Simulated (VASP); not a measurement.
# Pb16CO in VASP: single point with LDA

Aim: the single point of Pb16CO with LDA.

Program: VASP 6.6.1. These are calculated values, not measurements. Logs are shortened: lines on timing, memory, paths and dates and some standing lists are left out, and cuts for length are marked.

### 1 The cell of the first run

The cell holds a slab with vacuum, 18 atoms: a = 9.900 Å, b = 7.000 Å, c = 17.250 Å, α = 90.00°, β = 90.00°, γ = 90.00°.

### 2 Single point, LDA

INCAR reads:

```
PREC = Accurate ; ENCUT = 520
EDIFF = 1E-6 ; ISMEAR = -1
SIGMA = 0.05 ; LREAL = False
LASPH = True ; NELM = 120
ALGO = Normal ; ISIF = 2
LWAVE = False ; LCHARG = False
GGA = CA ; NBANDS = 132
GGA_COMPAT = False ; NELMDL = -8
```

KPOINTS reads:

```
regular mesh
0
Gamma
  2 3 1
```

POSCAR reads:

```
Pb16CO
1.0
    9.9000000000      0.0000000000      0.0000000000
    0.0000000000      7.0003570000      0.0000000000
    0.0000000000      0.0000000000     17.2502680000
Pb C O
16 1 1
Direct
    0.2500000000      0.2499999643      0.0579701139
    0.7500000000      0.2499999643      0.0579701139
    0.2500000000      0.7500000357      0.0579701139
    0.7500000000      0.7500000357      0.0579701139
   -0.0062815152     -0.0086761289      0.1471471052
    0.5020275758      0.0020746085      0.1300356609
   -0.0029757576      0.4848664147      0.1407265093
    0.4952900000      0.4911430946      0.1311396437
    0.2502443434      0.2649991993      0.2421589044
    0.7657942424      0.2366627873      0.2640483615
    0.2455086869      0.7585141729      0.2403479181
    0.7409829293      0.7452924187      0.2401924422
    0.0549339394      0.0656802217      0.3756273236
    0.4942702020     -0.0015740626      0.3150629892
    0.0033917172      0.5417993682      0.3243942645
    0.4987217172      0.5063896027      0.3166076028
    0.9347460606      0.8850411486      0.2881345959
    0.8477535354      1.1490972532      0.3742950544
```

Potentials or basis: VASP PAW LDA potentials, release 64 (Pb_d, C, O).

Started as:

```
> cat potpaw_LDA.64/Pb_d/POTCAR potpaw_LDA.64/C/POTCAR potpaw_LDA.64/O/POTCAR > POTCAR
> mpirun -np 1 vasp_std > vasp.out
```

OUTCAR:

```text
PREC = Accurate
   ENCUT = 520
   EDIFF = 1E-6
   ISMEAR = -1
   LREAL = False
   LASPH = True
   NELM = 120
   ISIF = 2
   GGA = CA
   NELMDL = -8

 ion  position               nearest neighbor table
   1  0.250  0.250  0.058-   9 3.18   8 3.22   6 3.28   7 3.32   5 3.48   3 3.50   3 3.50
   2  0.750  0.250  0.058-   6 3.25   7 3.27   8 3.29   5 3.39   4 3.50   4 3.50  10 3.56
   3  0.250  0.750  0.058-  11 3.15   8 3.28   6 3.30   5 3.41   7 3.43   1 3.50   1 3.50
   4  0.750  0.750  0.058-  12 3.14   6 3.27   5 3.32   8 3.35   7 3.39   2 3.50   2 3.50
   5  0.994  0.991  0.147-  17 2.61   4 3.32  11 3.38   2 3.39   3 3.41  12 3.44   7 3.46   1 3.48
                            10 3.48   7 3.55   9 3.58  13 4.02
   6  0.502  0.002  0.130-  14 3.19   2 3.25   4 3.27   1 3.28   3 3.30   8 3.42  12 3.53   8 3.58
                            11 3.60   9 3.65  10 3.85
   7  0.997  0.485  0.141-  15 3.19   2 3.27   1 3.32   4 3.39   9 3.42   3 3.43   5 3.46   5 3.55
                            11 3.56  12 3.56  10 3.58
   8  0.495  0.491  0.131-  16 3.20   1 3.22   3 3.28   2 3.29   4 3.35   6 3.42   9 3.47  12 3.55
                             6 3.58  11 3.63  10 3.95
   9  0.250  0.265  0.242-   1 3.18  16 3.25  14 3.30  13 3.31   7 3.42  15 3.43  11 3.46   8 3.47
                            11 3.55   5 3.58   6 3.65
  10  0.766  0.237  0.264-  18 2.16  17 3.00  14 3.28  15 3.34  16 3.37  12 3.47   5 3.48   2 3.56
                             7 3.58  12 3.59  13 3.65   6 3.85   8 3.95
  11  0.246  0.759  0.240-   3 3.15  15 3.19  14 3.25  16 3.34   5 3.38   9 3.46   9 3.55   7 3.56
                             6 3.60   8 3.63  13 3.69
  12  0.741  0.745  0.240-  17 2.31   4 3.14  16 3.21  14 3.28  15 3.30   5 3.44  10 3.47   6 3.53
                             8 3.55   7 3.56  10 3.59
  13  0.055  0.066  0.376-  18 2.13  17 2.30   9 3.31  15 3.49  10 3.65  11 3.69  15 3.81   5 4.02

  14  0.494  0.998  0.315-   6 3.19  11 3.25  12 3.28  10 3.28   9 3.30  16 3.44  16 3.56
  15  0.003  0.542  0.324-  17 2.57  11 3.19   7 3.19  12 3.30  10 3.34   9 3.43  13 3.49  13 3.81

  16  0.499  0.506  0.317-   8 3.20  12 3.21   9 3.25  11 3.34  10 3.37  14 3.44  14 3.56
  17  0.935  0.885  0.288-  13 2.30  12 2.31  15 2.57   5 2.61  10 3.00
  18  0.848  0.149  0.374-  13 2.13  10 2.16

  LATTYP: Found a simple orthorhombic cell.
 ALAT       =     7.0003570000
 B/A-ratio  =     1.4142135894
 C/A-ratio  =     2.4641983259

  Lattice vectors:

 A1 = (   0.0000000000,  -7.0003570000,   0.0000000000)
 A2 = (   9.9000000000,   0.0000000000,   0.0000000000)
 A3 = (   0.0000000000,   0.0000000000,  17.2502680000)

Analysis of symmetry for initial positions (statically):
=====================================================================
 Subroutine PRICEL returns:
 Original cell was already a primitive cell.

 Routine SETGRP: Setting up the symmetry group for a
 simple orthorhombic supercell.

 Subroutine GETGRP returns: Found  1 space group operations
 (whereof  1 operations were pure point group operations)
 out of a pool of  8 trial point group operations.

The static configuration has the point symmetry C_1 .

Analysis of symmetry for dynamics (positions and initial velocities):
=====================================================================
 Subroutine PRICEL returns:
 Original cell was already a primitive cell.

 Routine SETGRP: Setting up the symmetry group for a
 simple orthorhombic supercell.

 Subroutine GETGRP returns: Found  1 space group operations
 (whereof  1 operations were pure point group operations)
 out of a pool of  8 trial point group operations.

The dynamic configuration has the point symmetry C_1 .

 Subroutine INISYM returns: Found  1 space group operations
 (whereof  1 operations are pure point group operations),
 and found     1 'primitive' translations

----------------------------------------------------------------------------------------

                                     Primitive cell

  volume of cell :    1195.5045

  direct lattice vectors                    reciprocal lattice vectors
     9.900000000  0.000000000  0.000000000     0.101010101  0.000000000  0.000000000
     0.000000000  7.000357000  0.000000000     0.000000000  0.142849858  0.000000000
     0.000000000  0.000000000 17.250268000     0.000000000  0.000000000  0.057970114

  length of vectors
     9.900000000  7.000357000 17.250268000     0.101010101  0.142849858  0.057970114

  position of ions in fractional coordinates (direct lattice)
     0.250000000  0.249999964  0.057970114
     0.750000000  0.249999964  0.057970114
     0.250000000  0.750000036  0.057970114
     0.750000000  0.750000036  0.057970114
     0.993718485  0.991323871  0.147147105
     0.502027576  0.002074609  0.130035661
[... 10 lines left out ...]
     0.934746061  0.885041149  0.288134596
     0.847753535  0.149097253  0.374295054

  ion indices of the primitive-cell ions
   primitive index   ion index
                 1           1
                 2           2
                 3           3
                 4           4
                 5           5
                 6           6
[... 10 lines left out ...]
                17          17
                18          18

----------------------------------------------------------------------------------------

 KPOINTS: regular mesh

Automatic generation of k-mesh.
 Grid dimensions read from file:
 generate k-points for:    2    3    1

 Generating k-lattice:

  Cartesian coordinates                     Fractional coordinates (reciprocal lattice)
     0.050505051  0.000000000  0.000000000     0.500000000  0.000000000  0.000000000
     0.000000000  0.047616619  0.000000000     0.000000000  0.333333333  0.000000000
     0.000000000  0.000000000  0.057970114     0.000000000  0.000000000  1.000000000

  Length of vectors
     0.050505051  0.047616619  0.057970114

  Shift w.r.t. Gamma in fractional coordinates (k-lattice)
     0.000000000  0.000000000  0.000000000

 Subroutine IBZKPT returns following result:
 ===========================================

 Found      4 irreducible k-points:

 Following reciprocal coordinates:
            Coordinates               Weight
  0.000000  0.000000  0.000000      1.000000
  0.500000  0.000000  0.000000      1.000000
  0.000000  0.333333  0.000000      2.000000
  0.500000  0.333333  0.000000      2.000000
   k-points           NKPTS =      4   k-points in BZ     NKDIM =      4   number of bands    NBANDS=    132
   number of dos      NEDOS =    301   number of ions     NIONS =     18
   total plane-waves  NPLWV = 552960
   dimension x,y,z NGX =    80 NGY =   54 NGZ =  128
   dimension x,y,z NGXF=   160 NGYF=  108 NGZF=  256
   ions per type =              16   1   1
   NGX,Y,Z   is equivalent  to a cutoff of  13.43, 12.82, 12.34 a.u.
   NGXF,Y,Z  is equivalent  to a cutoff of  26.87, 25.65, 24.67 a.u.
 SYSTEM =  unknown system
   PREC   = accura    normal or accurate (medium, high low for compatibility)
   ISTART =      0    job   : 0-new  1-cont  2-samecut
   ICHARG =      2    charge: 1-file 2-atom 10-const
   ISPIN  =      1    spin polarized calculation?
   LNONCOLLINEAR =      F non collinear calculations
   LSORBIT =      F    spin-orbit coupling
   LASPH  =      T    aspherical Exc in radial PAW
   ENCUT  =  520.0 eV  38.22 Ry    6.18 a.u.  18.41 13.02 32.07*2*pi/ulx,y,z
   NELM   =    120;   NELMIN=  2; NELMDL= -8     # of ELM steps
   EDIFF  = 0.1E-05   stopping-criterion for ELM
   LREAL  =      F    real-space projection
   EDIFFG = 0.1E-04   stopping-criterion for IOM
   NSW    =      0    number of steps for IOM
   IBRION =     -1    ionic relax: 0-MD 1-quasi-New 2-CG
   NFREE  =      0    steps in history (QN), initial steepest desc. (CG)
   ISIF   =      2    stress and relaxation
   ISYM   =      2    0-nonsym 1-usesym 2-fastsym
   POTIM  = 0.5000    time-step for ionic-motion
   TEBEG  =    0.0;   TEEND  =   0.0 temperature during run
   PSTRESS=    0.0 pullay stress
   NELECT =     234.0000    total number of electrons
   NUPDOWN=      -1.0000    fix difference up-down
   EMIN   =  10.00;   EMAX   =-10.00  energy-range for DOS
   EFERMI =   0.00;   METHOD = LEGACY
   ISMEAR =    -1;   SIGMA  =   0.05  broadening in eV -4-tet -1-fermi 0-gaus
   EFERMI_NEDOS =   21; number of points for ismear=-14 and -15
   IALGO  =     38    algorithm
   IMIX   =      4    mixing-type and parameters
     AMIX     =   0.40;   BMIX     =  1.00
     AMIX_MAG =   1.60;   BMIX_MAG =  1.00
  volume/ion in A,a.u.               =      66.42       448.20
  Fermi-wavevector in a.u.,A,eV,Ry     =   0.950524  1.796230 12.292805  0.903496
  Thomas-Fermi vector in A             =   2.078909
   LORBIT       =      0    0 simple, 1 ext, 2 COOP (PROOUT), +10 PAW based schemes
   GGA     = CA    functional components
   LHFCALC =     F    Hartree Fock is set to
   AEXX    =    0.0000 exact exchange contribution
   IVDW    =     0    specifies the selected vdW correction
   LEPSILON=     F    determine dielectric tensor
   LRPA    =     F    only Hartree local field effects (RPA)
 non-spin polarized calculation
  energy-cutoff  :      520.00
  volume of cell :     1195.50
 maximum number of plane-waves:     32208
 NGX is ok and might be reduce to    80

 number of electron     233.9999994 magnetization

 Free energy of the ion-electron system (eV)
  ---------------------------------------------------
  ext. energy  EPLUGINS =         0.00000000
  ---------------------------------------------------
  free energy    TOTEN  =       -76.81982462 eV

  energy without entropy =      -76.75751935  energy(sigma->0) =      -76.78867199

 E-fermi :   0.4496     XC(G=0):  -5.1941

 val. band max:        0.4418934259   @ k =   0.5000   0.0000   0.0000
 cond. band min:       0.4823235007   @ k =   0.0000   0.3333   0.0000
 fundamental gap:      0.0404300748
 Fermi energy:         0.4496007749

 k-point     1 :       0.0000    0.0000    0.0000
  band No.  band energies     occupation
      1     -17.7820      2.00000
      2     -16.7115      2.00000
      3     -16.7042      2.00000
      4     -16.6990      2.00000
      5     -16.6718      2.00000
      6     -16.6437      2.00000
[... 517 lines left out ...]
    128       2.4207      0.00000
    129       2.6850      0.00000
 [bands above 129 left out]

------------------------ aborting loop because EDIFF is reached ----------------------------------------

  FORCE on cell =-STRESS in cart. coord.  units (eV):
  Direction    XX          YY          ZZ          XY          YZ          ZX
  --------------------------------------------------------------------------------------
  -------------------------------------------------------------------------------------
  Total       -1.8673346     -5.8510676     -1.8966647      0.4739095      1.9865047     -0.2568222
  in kB       -2.5025427     -7.8414155     -2.5418499      0.6351184      2.6622507     -0.3441850
  external PRESSURE =      -4.2952694 kB  Pullay stress =       0.0000000 kB

 VOLUME and BASIS-vectors are now :
 -----------------------------------------------------------------------------
  energy-cutoff  :      520.00
  volume of cell :     1195.50
      direct lattice vectors                 reciprocal lattice vectors
     9.900000000  0.000000000  0.000000000     0.101010101  0.000000000  0.000000000
     0.000000000  7.000357000  0.000000000     0.000000000  0.142849858  0.000000000
     0.000000000  0.000000000 17.250268000     0.000000000  0.000000000  0.057970114

 POSITION                                       TOTAL-FORCE (eV/Angst)
 -----------------------------------------------------------------------------------
      2.47500      1.75009      1.00000        -0.108923     -0.008890      0.104419
      7.42500      1.75009      1.00000         0.002411     -0.136805     -0.052566
      2.47500      5.25027      1.00000        -0.016678      0.020970      0.123740
      7.42500      5.25027      1.00000         0.079526      0.013124      0.074407
      9.83781      6.93962      2.53833        -0.089708     -0.077486      0.320879
      4.97007      0.01452      2.24315         0.023902      0.020571      0.015270
[... 10 lines left out ...]
      9.25399      6.19560      4.97040         0.904738     -0.531045     -1.032851
      8.39276      1.04373      6.45669        -0.074794      0.695776      0.197891
 -----------------------------------------------------------------------------------
    total drift:                                0.000813     -0.000285      0.000084

  FREE ENERGIE OF THE ION-ELECTRON SYSTEM (eV)
  ---------------------------------------------------
  free  energy   TOTEN  =       -76.8198246223 eV

  energy  without entropy=      -76.7575193547  energy(sigma->0) =      -76.78867199
```

Wall time 81 min (1 thread of Intel Xeon 8259CL, shared host); peak memory 0.98 GiB.

Results:

| Item | Value |
| --- | --- |
| Free energy | -76.8198 eV |
| Largest force | 1.472 eV/Å |
| Band gap on the k mesh | 0.04 eV (least direct gap 0.18 eV) |

Forces on the atoms (eV/Å):
```
Pb  -0.109 -0.009  0.104
Pb   0.002 -0.137 -0.053
Pb  -0.017  0.021  0.124
Pb   0.080  0.013  0.074
Pb  -0.090 -0.077  0.321
Pb   0.024  0.021  0.015
Pb  -0.060 -0.055 -0.027
Pb   0.008 -0.034  0.000
Pb  -0.093 -0.091  0.065
Pb   0.033 -0.013  0.167
Pb   0.035 -0.028 -0.022
Pb  -0.081  0.016  0.058
Pb  -0.419 -0.090 -0.012
Pb  -0.071  0.029  0.057
Pb  -0.020  0.324 -0.058
Pb  -0.053 -0.053  0.021
C    0.905 -0.531 -1.033
O   -0.075  0.696  0.198
```

Caveat: there is no dipole correction, which matters where the two faces differ; spin-orbit coupling is left out, which moves the levels of the heavy elements.
